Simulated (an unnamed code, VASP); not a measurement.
**One calculation of WSe2, two programs**

INCAR

```
ALGO = Normal ; DIPOL = 0.5 0.5 0.718
EDIFF = 1E-6 ; ENCUT = 400
GGA = PS ; GGA_COMPAT = False
IDIPOL = 3 ; ISIF = 2
ISMEAR = 0 ; IVDW = 12
LASPH = True ; LCHARG = False
LDIPOL = True ; LREAL = False
LWAVE = False ; NBANDS = 20
NELM = 120 ; NELMDL = -8
PREC = Accurate ; SIGMA = 0.04
```

File KPOINTS:

```
k-points
0
Gamma
  12 12 1
```

POSCAR

```
WSe2
1.0
    3.2404358122      0.0000000000      0.0000000000
   -1.6202179061      2.8062997327      0.0000000000
    0.0000000000      0.0000000000     32.5856411886
Se W
2 1
Direct
    0.6666666667      0.3333333333      0.6659440371
    0.6666666667      0.3333333333      0.7698813060
    0.0000000000      1.0000000000      0.7184294271
```

Input for the unnamed code:

```yaml
crystal:
  lattice:
    - [3.2404358122, 0.0, 0.0]
    - [-1.6202179061, 2.8062997327, 0.0]
    - [0.0, 0.0, 32.5856411886]
  atoms:
    - { symbol: Se, position: [0.6666666667, 0.3333333333, 0.6659440371] }
    - { symbol: W, position: [0.0, 1.0, 0.7184294271] }
    - { symbol: Se, position: [0.6666666667, 0.3333333333, 0.769881306] }
basis:
  ecutwfc: 420
kpoints:
  mp_grid: { grid: [12, 12, 1] }
hamiltonian:
  xc: pbesol
  dispersion: d3bj
  pseudopotentials: { kind: paw, paw: { folder: soft_1 } }
scf:
  occupations: { method: gaussian, width: 0.04 }
  n_extra_bands: 7
  max_iter: 160
output:
  forces: true
  eigenvalues: true
  write_density: true
  write_potential: true
  elf: true
  volumetric_format: npy
efield:
  axis: 3
  dipole_correction: true
```

Alike in both runs: task single point; functional PBEsol; dispersion D3(BJ); k mesh 12 × 12 × 1; occupations gaussian, width 0.04 eV; no spin polarisation.

|  | VASP | unnamed code |
| --- | --- | --- |
| version | VASP 6.6.1 | unnamed code |
| potentials or method | VASP PAW PBE potentials, release 64 (Se, W_sv), cutoff 400 eV | scalar-relativistic, plane waves, PAW |
| valence electrons in the cell | 26 | 46 |

|  | VASP | unnamed code | unnamed code less VASP |
| --- | --- | --- | --- |
| gap on the k mesh at the Fermi level (eV) | 1.60 | 1.60 | -0.002 |
| least direct gap on the mesh (eV) | 1.84 | 1.84 | +0.004 |
| rms of the force components (eV/Å) | 0.218 | 0.229 | +0.0106 |

VASP's potentials were made for PBE, not for PBEsol, and the unnamed code warns of the same on its side. VASP's potentials hold 26 valence electrons a cell and the unnamed code's 46, so a difference there can come from the potentials and not from the codes. The unnamed code's warnings: xc potential rough in thin density.

Spin-orbit coupling is off throughout.

Cost of the runs:

- unnamed code: 6.3 s of wall time on 2 threads of an Intel Xeon 6975P-C (Granite Rapids), started by `dft run input.yaml --threads 2 --pin off --max-ram 5120MiB --backend cpu --events-out ev --progress --plain --runs-dir out`.

Each run was timed once on a host shared with other jobs, which can slow it. A run may also have computed things that aren't shown. The unnamed code was a development build. These times show the scale of the cost.
